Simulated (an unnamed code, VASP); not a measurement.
## NaV3 in VASP and in the unnamed code

```
Na V
1.0
     4.85463    0.00000    0.00000
     0.00000    4.85463    0.00000
     0.00000    0.00000    4.85463
Na V
1 3
Direct
  0.00000 0.00000 0.00000
  0.50000 0.00000 0.50000
  0.00000 0.50000 0.50000
  0.50000 0.50000 0.00000
```

Alike in both runs: task single point; functional B3LYP; k mesh 4 × 4 × 4; no spin polarisation.

|  | VASP | unnamed code |
| --- | --- | --- |
| version | VASP 6.6.1 | unnamed code |
| potentials or method | VASP PAW PBE potentials, release 64 (Na_pv, V_sv) | PAW plane waves |
| plane-wave cutoff (eV) | 400 | 420 |
| occupations | fermi-dirac, width 0.1 eV | fermi-dirac |
| valence electrons in the cell | 46 | 48 |

|  | VASP | unnamed code | unnamed code less VASP |
| --- | --- | --- | --- |
| gap on the k mesh at the Fermi level (eV) | none | none | - |
| pressure (GPa) | -17.4 | -17.0 | +0.45 |

VASP's potentials were made for PBE, not for B3LYP. A gap of «none» marks a metal or a gap that the smearing closes. VASP's potentials hold 46 valence electrons a cell and the unnamed code's 48, so a difference there can come from the potentials and not from the codes. The unnamed code's warnings: filled band counts differ across k points, little group invariance lost, orbital symmetrization skipped, stress exchange threshold loose, stress scf threshold loose.

Run times:

- unnamed code: 145 s of wall time on 1 thread of an Arm Neoverse V2, started by `dft run input.yaml --threads 1 --pin off --max-ram 2560MiB --backend cpu --events-out ev --progress --plain --runs-dir out`.

Each run was timed once on a host shared with other jobs, which can slow it. A run may also have computed things that aren't shown. The unnamed code was a development build. These times show the scale of the cost.
